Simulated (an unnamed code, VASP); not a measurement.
# One calculation of C, two programs

```
C
1.0
     0.00000    2.12700    3.38148
     1.22800    0.00000    3.38148
     1.22800    2.12700    0.00000
C
2
Direct
  0.16667 0.83333 0.16667
  0.83333 0.16667 0.83333
```

Change from the starting cell: zz strain of +1 %.

Alike in both runs: task single point; functional PBE; k mesh 18 × 18 × 18; occupations fermi-dirac, width 0.05 eV; no spin polarisation.

```csv
,VASP,unnamed code
version,VASP 6.6.1,unnamed code
potentials or method,"VASP PAW PBE potentials, release 64 (C), cutoff 520 eV","all-electron LAPW, scalar-relativistic"
```

VASP gave:

* pressure (GPa): 4.9
* traceless stress, the component that is largest in VASP (GPa): -1.47

Task: Which values does the unnamed code return?

Result: Pressure (GPa): 4.4; traceless stress, the component that is largest in VASP (GPa): -0.86.

The unnamed code ran all-electron here, and VASP with PAW potentials.

Run times:

- unnamed code: 123 s of wall time on 1 thread of an Arm Neoverse V1, started by `dft run input.yaml --threads 1 --pin off --max-ram 3072MiB --backend cpu --events-out ev --progress --plain --runs-dir out`.

Each time is that of a single run on a shared host, so it is rough. A run may also have computed things that aren't shown. The unnamed code was a development build.
